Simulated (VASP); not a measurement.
# MgSe: single point with PBE

MgSe:

```xyz
2
Lattice="0.0000 2.9941 2.9941 2.9941 0.0000 2.9941 2.9941 2.9941 0.0000" Properties=species:S:1:pos:R:3 pbc="T T T"
Mg    0.0000    0.0000    0.0000
Se    1.4971    1.4971    1.4971
```

```json
{"Program": "VASP 6.6.1", "Task": "single point", "Functional": "PBE", "Potentials or basis": "VASP PAW PBE potentials, release 64 (Mg, Se)", "Cutoff": "600 eV", "k mesh": "4 × 4 × 4", "Occupations": "gaussian, width 0.15 eV", "Spin": "no spin polarisation", "Dipole correction": "no", "Further INCAR settings": "ALGO = Normal; EDIFF = 1e-06; NBANDS = 11"}
```

| Quantity | Value |
| --- | --- |
| Pressure | 0.2 GPa |
| Band gap on the k mesh | 2.54 eV, direct |

Levels at points of the mesh, in eV from the valence-band top:
```tsv
k point	band 2	band 3	band 4	band 5	band 6	band 7
(0.00, 0.00, 0.00)	0.00	0.00	0.00	2.54	7.05	7.05
(0.50, 0.00, 0.00)	-3.14	-0.36	-0.36	4.15	6.89	6.89
(0.50, 0.50, 0.00)	-2.88	-1.08	-1.08	3.45	4.85	10.52
```

Wall time 4.8 s on 1 thread of Intel(R) Xeon(R) 6975P-C (Granite Rapids), with other jobs on the host, peak memory 0.2 GiB.

Caveat: the k points lie up to 0.45 Å⁻¹ apart. Expect the measured gap to be larger: semilocal functionals such as PBE lack the derivative discontinuity.
